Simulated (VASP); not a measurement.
Write the native input for VASP 6.6.1 that does the following.

* Task: relaxation of cell and atoms
* Functional: PBE
* Potentials or basis: VASP PAW PBE potentials, release 64 (Cr_pv)
* Cutoff: 500 eV
* k mesh: 20 × 20 × 20
* Occupations: gaussian, width 0.1 eV
* Spin: no spin polarisation
* Dipole correction: no
* Further INCAR settings: ALGO = Normal; EDIFF = 1e-07; IBRION = 2; EDIFFG = -0.002; NSW = 100; ISIF = 3

The structure of Cr lies in POSCAR:

```
Cr
1.0
   -1.4244740815      1.4244740815      1.4244740815
    1.4244740815     -1.4244740815      1.4244740815
    1.4244740815      1.4244740815     -1.4244740815
Cr
1
Direct
    0.0000000000      0.0000000000      0.0000000000
```

The input as run:

INCAR

```
SYSTEM = Cr
ALGO = Normal ; EDIFF = 1E-7
EDIFFG = -0.002 ; ENCUT = 500
GGA = PE ; GGA_COMPAT = .False.
IBRION = 2 ; ISIF = 3
ISMEAR = 0 ; LASPH = .True.
LCHARG = .False. ; LREAL = .False.
LWAVE = .False. ; NELM = 120
NELMIN = 4 ; NSW = 100
PREC = Accurate ; SIGMA = 0.1
```

KPOINTS

```
k-points
0
Gamma
  20 20 20
  0 0 0
```

Potentials or basis: VASP PAW PBE potentials, release 64 (Cr_pv).

Command:

```sh
$ cat potpaw_PBE.64/Cr_pv/POTCAR > POTCAR
$ mpirun -np 1 vasp_std > vasp.out
```

It gave:

```
Relaxed volume                         : 11.52 Å³/atom
Relaxed cell                           : a = 2.464 Å, b = 2.464 Å, c = 2.464 Å, α = 109.47°, β = 109.47°, γ = 109.47°
Space group after relaxing (to 0.05 Å) : Im-3m (No. 229)
Energy gained by relaxing              : 0.1 meV/atom
Ionic steps                            : 3
Pressure after relaxing                : 0.0 GPa
Band gap on the k mesh                 : zero (band 6 reaches 13.46 eV, above the bottom of band 7 at 10.10 eV)
```

Caveat: the run has no spin polarisation.

It took 36 s on 1 thread of Intel Xeon 6975P-C (shared host), peak memory 0.15 GiB.
